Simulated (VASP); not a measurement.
# GaAsH in VASP: single point with PBE+D3(BJ)

Aim: the single point of GaAsH with PBE+D3(BJ).

All numbers are computed with VASP 6.6.1; they aren't measurements. Logs are shortened: lines on timing, memory, paths and dates and some standing lists are left out, and cuts for length are marked.

### Step 1. The cell of the first run

The cell holds a slab with vacuum, 3 atoms: a = 4.024 Å, b = 4.024 Å, c = 16.088 Å, α = 90.00°, β = 90.00°, γ = 120.00°.

### Step 2. Single point, PBE+D3(BJ), collinear spin

INCAR

```
PREC     = Accurate       # precision mode
ENCUT    = 400            # plane-wave cutoff, eV
EDIFF    = 1E-6           # SCF threshold, eV
ISMEAR   = 0              # smearing method
SIGMA    = 0.05           # smearing width, eV
LREAL    = False          # projectors in reciprocal space
LASPH    = True           # aspherical terms in the spheres
NELM     = 200            # most SCF steps
ALGO     = Normal         # electronic algorithm
ISIF     = 2              # what is computed and relaxed
LWAVE    = False          # write WAVECAR
LCHARG   = False          # write CHGCAR
ISPIN    = 2              # spin polarisation
MAGMOM   = 0 0 1          # initial moments
LORBIT   = 11             # projections on sites
LDIPOL   = True         
IDIPOL   = 3            
DIPOL    = 0.5 0.5 0.292
GGA      = PE             # functional
IVDW     = 12             # dispersion correction
NBANDS   = 20             # bands
GGA_COMPAT= False        
NELMDL   = -8
```

KPOINTS

```
regular mesh
0
Gamma
  9 9 1
```

POSCAR

```
GaAsH
1.0
    4.0241507464      0.0000000000      0.0000000000
   -2.0120753732      3.4850167751      0.0000000000
    0.0000000000      0.0000000000     16.0876032305
Ga As H
1 1 1
Direct
    0.3333333333      0.6666666667      0.2851638721
    0.6666666667      0.3333333333      0.2486386532
    0.5555555556      1.3333333333      0.3427649252
```

Potentials or basis: VASP PAW PBE potentials, release 64 (Ga_d, As, H).

Run with:

```console
$ cat potpaw_PBE.64/Ga_d/POTCAR potpaw_PBE.64/As/POTCAR potpaw_PBE.64/H/POTCAR > POTCAR
$ mpirun -np 1 vasp_std > vasp.out
```

OUTCAR:

```text
PREC = Accurate
   ENCUT = 400
   EDIFF = 1E-6
   ISMEAR = 0
   LREAL = False
   LASPH = True
   NELM = 200
   ISIF = 2
   ISPIN = 2
   LORBIT = 11
   GGA = PE
   IVDW = 12
   NELMDL = -8
 IVDW          = 12

 ion  position               nearest neighbor table
   1  0.333  0.667  0.285-   2 2.40   2 2.40   2 2.40
   2  0.667  0.333  0.249-   3 1.58   1 2.40   1 2.40   1 2.40
   3  0.556  0.333  0.343-   2 1.58

  LATTYP: Found a hexagonal cell.
 ALAT       =     4.0241507464
 C/A-ratio  =     3.9977635641

  Lattice vectors:

 A1 = (   4.0241507464,   0.0000000000,   0.0000000000)
 A2 = (  -2.0120753732,   3.4850167751,   0.0000000000)
 A3 = (   0.0000000000,   0.0000000000,  16.0876032305)

Analysis of symmetry for initial positions (statically):
=====================================================================
 Subroutine PRICEL returns:
 Original cell was already a primitive cell.

 Routine SETGRP: Setting up the symmetry group for a
 hexagonal supercell.

 Subroutine GETGRP returns: Found  1 space group operations
 (whereof  1 operations were pure point group operations)
 out of a pool of 24 trial point group operations.

The static configuration has the point symmetry C_1 .

Analysis of symmetry for dynamics (positions and initial velocities):
=====================================================================
 Subroutine PRICEL returns:
 Original cell was already a primitive cell.

 Routine SETGRP: Setting up the symmetry group for a
 hexagonal supercell.

 Subroutine GETGRP returns: Found  1 space group operations
 (whereof  1 operations were pure point group operations)
 out of a pool of 24 trial point group operations.

The dynamic configuration has the point symmetry C_1 .

Analysis of structural, dynamic, and magnetic symmetry:
=====================================================================
 Subroutine PRICEL returns:
 Original cell was already a primitive cell.

 Routine SETGRP: Setting up the symmetry group for a
 hexagonal supercell.

 Subroutine GETGRP returns: Found  1 space group operations
 (whereof  1 operations were pure point group operations)
 out of a pool of 24 trial point group operations.

The overall configuration has the point symmetry C_1 .

 Subroutine INISYM returns: Found  1 space group operations
 (whereof  1 operations are pure point group operations),
 and found     1 'primitive' translations

----------------------------------------------------------------------------------------

                                     Primitive cell

  volume of cell :     225.6163

  direct lattice vectors                    reciprocal lattice vectors
     4.024150746  0.000000000  0.000000000     0.248499637  0.143471332  0.000000000
    -2.012075373  3.485016775  0.000000000     0.000000000  0.286942665  0.000000000
     0.000000000  0.000000000 16.087603231     0.000000000  0.000000000  0.062159663

  length of vectors
     4.024150746  4.024150746 16.087603231     0.286942665  0.286942665  0.062159663

  position of ions in fractional coordinates (direct lattice)
     0.333333333  0.666666667  0.285163872
     0.666666667  0.333333333  0.248638653
     0.555555556  0.333333333  0.342764925

  ion indices of the primitive-cell ions
   primitive index   ion index
                 1           1
                 2           2
                 3           3

----------------------------------------------------------------------------------------

 KPOINTS: regular mesh

Automatic generation of k-mesh.
 Grid dimensions read from file:
 generate k-points for:    9    9    1

 Generating k-lattice:

  Cartesian coordinates                     Fractional coordinates (reciprocal lattice)
     0.027611071  0.015941259  0.000000000     0.111111111  0.000000000  0.000000000
     0.000000000  0.031882518  0.000000000     0.000000000  0.111111111  0.000000000
     0.000000000  0.000000000  0.062159663     0.000000000  0.000000000  1.000000000

  Length of vectors
     0.031882518  0.031882518  0.062159663

  Shift w.r.t. Gamma in fractional coordinates (k-lattice)
     0.000000000  0.000000000  0.000000000

 Subroutine IBZKPT returns following result:
 ===========================================

 Found     41 irreducible k-points:

 Following reciprocal coordinates:
            Coordinates               Weight
  0.000000  0.000000  0.000000      1.000000
  0.111111  0.000000  0.000000      2.000000
  0.000000  0.111111  0.000000      2.000000
 -0.111111  0.111111  0.000000      2.000000
  0.222222  0.000000  0.000000      2.000000
  0.000000  0.222222  0.000000      2.000000
[... 16 lines left out ...]
  0.333333  0.111111  0.000000      2.000000
 -0.111111  0.444444  0.000000      2.000000
 [... further k-points ...]
   k-points           NKPTS =     41   k-points in BZ     NKDIM =     41   number of bands    NBANDS=     20
   number of dos      NEDOS =    301   number of ions     NIONS =      3
   total plane-waves  NPLWV =  84672
   dimension x,y,z NGX =    28 NGY =   28 NGZ =  108
   dimension x,y,z NGXF=    56 NGYF=   56 NGZF=  216
   ions per type =               1   1   1
   NGX,Y,Z   is equivalent  to a cutoff of  11.57, 11.57, 11.16 a.u.
   NGXF,Y,Z  is equivalent  to a cutoff of  23.13, 23.13, 22.32 a.u.
 SYSTEM =  unknown system
   PREC   = accura    normal or accurate (medium, high low for compatibility)
   ISTART =      0    job   : 0-new  1-cont  2-samecut
   ICHARG =      2    charge: 1-file 2-atom 10-const
   ISPIN  =      2    spin polarized calculation?
   LNONCOLLINEAR =      F non collinear calculations
   LSORBIT =      F    spin-orbit coupling
   LASPH  =      T    aspherical Exc in radial PAW
   ENCUT  =  400.0 eV  29.40 Ry    5.42 a.u.   6.56  6.56 26.23*2*pi/ulx,y,z
   NELM   =    200;   NELMIN=  2; NELMDL= -8     # of ELM steps
   EDIFF  = 0.1E-05   stopping-criterion for ELM
   LREAL  =      F    real-space projection
   EDIFFG = 0.1E-04   stopping-criterion for IOM
   NSW    =      0    number of steps for IOM
   IBRION =     -1    ionic relax: 0-MD 1-quasi-New 2-CG
   NFREE  =      0    steps in history (QN), initial steepest desc. (CG)
   ISIF   =      2    stress and relaxation
   ISYM   =      2    0-nonsym 1-usesym 2-fastsym
   POTIM  = 0.5000    time-step for ionic-motion
   TEBEG  =    0.0;   TEEND  =   0.0 temperature during run
   PSTRESS=    0.0 pullay stress
   NELECT =      19.0000    total number of electrons
   NUPDOWN=      -1.0000    fix difference up-down
   EMIN   =  10.00;   EMAX   =-10.00  energy-range for DOS
   EFERMI =   0.00;   METHOD = LEGACY
   ISMEAR =     0;   SIGMA  =   0.05  broadening in eV -4-tet -1-fermi 0-gaus
   EFERMI_NEDOS =   21; number of points for ismear=-14 and -15
   IALGO  =     38    algorithm
   IMIX   =      4    mixing-type and parameters
     AMIX     =   0.40;   BMIX     =  1.00
     AMIX_MAG =   1.60;   BMIX_MAG =  1.00
  volume/ion in A,a.u.               =      75.21       507.51
  Fermi-wavevector in a.u.,A,eV,Ry     =   0.717578  1.356026  7.005890  0.514918
  Thomas-Fermi vector in A             =   1.806294
   LORBIT       =     11    0 simple, 1 ext, 2 COOP (PROOUT), +10 PAW based schemes
   GGA     = PE    functional components
   LHFCALC =     F    Hartree Fock is set to
   AEXX    =    0.0000 exact exchange contribution
   IVDW    =    12    specifies the selected vdW correction
   LEPSILON=     F    determine dielectric tensor
   LRPA    =     F    only Hartree local field effects (RPA)
 spin polarized calculation
 Gauss-broadening in eV      SIGMA  =   0.05
  energy-cutoff  :      400.00
  volume of cell :      225.62
 maximum number of plane-waves:      4145
   NGX = 13   NGY = 13   NGZ = 53

 dipolmoment           0.000000      0.000000     -0.015057 electrons x Angstroem

 number of electron      19.0000010 magnetization       0.4978125

 dipolmoment           0.000000      0.000000      0.012992 electrons x Angstroem

 Free energy of the ion-electron system (eV)
  ---------------------------------------------------
  ext. energy  EPLUGINS =         0.00000000
  ---------------------------------------------------
  free energy    TOTEN  =        -9.33995804 eV

  energy without entropy =       -9.33748287  energy(sigma->0) =       -9.33872045

 E-fermi :  -1.4298     XC(G=0):  -2.8270

 val. band max:       -1.4348477715   @ k =  -0.3333   0.2222   0.0000
 cond. band min:      -1.4196412588   @ k =  -0.2222   0.1111   0.0000
 fundamental gap:      0.0152065127
 Fermi energy:        -1.4298250556

 spin component 1

 k-point     1 :       0.0000    0.0000    0.0000
  band No.  band energies     occupation
      1     -17.2787      1.00000
      2     -17.1855      1.00000
      3     -17.1763      1.00000
      4     -17.1185      1.00000
      5     -17.0814      1.00000
      6     -15.1597      1.00000
[... 12 lines left out ...]
     19       5.6678      0.00000
     20       6.2206      0.00000

 k-point     2 :       0.1111    0.0000    0.0000
  band No.  band energies     occupation
      1     -17.2884      1.00000
      2     -17.1803      1.00000
      3     -17.1666      1.00000
      4     -17.1189      1.00000
      5     -17.0833      1.00000
      6     -15.0571      1.00000
[... 12 lines left out ...]
     19       5.9151      0.00000
     20       6.5575      0.00000
[... 465 lines left out ...]
      3     -17.1276      1.00000
      4     -17.1118      1.00000
      5     -17.0930      1.00000
      6     -14.1192      1.00000
[... 12 lines left out ...]
     19       5.8006      0.00000
     20       6.1050      0.00000

 k-point    24 :      -0.1111    0.4444    0.0000
  band No.  band energies     occupation
      1     -17.3068      1.00000
      2     -17.1603      1.00000
      3     -17.1378      1.00000
      4     -17.1212      1.00000
      5     -17.0830      1.00000
      6     -14.1217      1.00000
[... 12 lines left out ...]
     19       5.8502      0.00000
     20       6.2768      0.00000

 [... further k-points ...]

 spin component 2

 k-point     1 :       0.0000    0.0000    0.0000
  band No.  band energies     occupation
      1     -17.2339      1.00000
      2     -17.1635      1.00000
      3     -17.1513      1.00000
      4     -17.0700      1.00000
      5     -17.0340      1.00000
      6     -15.0376      1.00000
[... 12 lines left out ...]
     19       5.8124      0.00000
     20       6.3589      0.00000

 k-point     2 :       0.1111    0.0000    0.0000
  band No.  band energies     occupation
      1     -17.2495      1.00000
      2     -17.1578      1.00000
      3     -17.1345      1.00000
      4     -17.0706      1.00000
      5     -17.0359      1.00000
      6     -14.9374      1.00000
[... 12 lines left out ...]
     19       6.0974      0.00000
     20       6.7626      0.00000
[... 465 lines left out ...]
      3     -17.0773      1.00000
      4     -17.0667      1.00000
      5     -17.0468      1.00000
      6     -14.0229      1.00000
[... 12 lines left out ...]
     19       5.9289      0.00000
     20       6.3083      0.00000

 k-point    24 :      -0.1111    0.4444    0.0000
  band No.  band energies     occupation
      1     -17.2812      1.00000
      2     -17.1334      1.00000
      3     -17.0876      1.00000
      4     -17.0737      1.00000
      5     -17.0379      1.00000
      6     -14.0250      1.00000
[... 12 lines left out ...]
     19       5.9534      0.00000
     20       6.4663      0.00000

 [... further k-points ...]

------------------------ aborting loop because EDIFF is reached ----------------------------------------

 vacuum level on the upper side and lower side of the slab       (xc-potential included)         0.079        -0.082

 Edisp (eV)   -0.32387

 E8    (eV) :    -0.1450

  FORCE on cell =-STRESS in cart. coord.  units (eV):
  Direction    XX          YY          ZZ          XY          YZ          ZX
  --------------------------------------------------------------------------------------
  -------------------------------------------------------------------------------------
  Total       3.99483     4.55556     0.28955    -0.55469     0.17558     0.14970
  in kB      28.36860    32.35055     2.05618    -3.93904     1.24685     1.06307
  external pressure =       20.93 kB  Pullay stress =        0.00 kB

 VOLUME and BASIS-vectors are now :
 -----------------------------------------------------------------------------
  energy-cutoff  :      400.00
  volume of cell :      225.62
      direct lattice vectors                 reciprocal lattice vectors
     4.024150746  0.000000000  0.000000000     0.248499637  0.143471332  0.000000000
    -2.012075373  3.485016775  0.000000000     0.000000000  0.286942665  0.000000000
     0.000000000  0.000000000 16.087603231     0.000000000  0.000000000  0.062159663

 POSITION                                       TOTAL-FORCE (eV/Angst)
 -----------------------------------------------------------------------------------
     -0.00000      2.32334      4.58760        -0.186062      0.071043      0.458970
      2.01208      1.16167      4.00000         0.014383     -0.159488     -0.544902
      1.56495      1.16167      5.51427         0.171680      0.088445      0.085932
 -----------------------------------------------------------------------------------
    total drift:                                0.000065      0.000017     -0.000870

  FREE ENERGIE OF THE ION-ELECTRON SYSTEM (eV)
  ---------------------------------------------------
  free  energy   TOTEN  =        -9.6638248353 eV

  energy  without entropy=       -9.6613496618  energy(sigma->0) =       -9.66258725

 vacuum level on the upper side and lower side of the slab         1.820         1.652

 total charge

# of ion       s       p       d       tot
------------------------------------------
    1        1.002   0.717   9.984  11.703
    2        1.251   1.560   0.060   2.871
    3        0.511   0.019   0.000   0.530
--------------------------------------------------
tot          2.765   2.295  10.044  15.104

 magnetization (x)

# of ion       s       p       d       tot
------------------------------------------
    1        0.048   0.108   0.002   0.158
    2        0.001   0.047   0.006   0.053
    3        0.008   0.001   0.000   0.009
--------------------------------------------------
tot          0.057   0.156   0.007   0.220
```

Wall time 11 min (1 thread of Oxide Virtual Turin-like, shared host); peak memory 0.44 GiB.

Results:

```
Free energy                                           : -9.6638 eV
Largest force                                         : 0.568 eV/Å
Net moment                                            : 0.50 μB per cell
Site moments                                          : Ga +0.16; As +0.05; H +0.01 μB
Valence electrons inside the program's atomic spheres : Ga 11.70; As 2.87; H 0.53
Dispersion energy per atom                            : -0.108 eV
```

Forces in eV/Å, atoms in the order of the input:
```
Ga  -0.186  0.071  0.459
As   0.014 -0.159 -0.545
H    0.172  0.088  0.086
```

Levels at points of the mesh, in eV from the Fermi level:
Spin up:
```tsv
k point	band 7	band 8	band 9	band 10	band 11	band 12	band 13	band 14
(0.00, 0.00, 0.00)	-6.35	-2.64	-2.14	-1.71	0.81	2.59	3.04	3.13
```
Spin down:
```tsv
k point	band 7	band 8	band 9	band 10	band 11	band 12
(0.00, 0.00, 0.00)	-6.15	-2.44	-2.03	-1.51	1.02	2.79
```

Caveat: a moment this small can come from the mesh or the smearing.
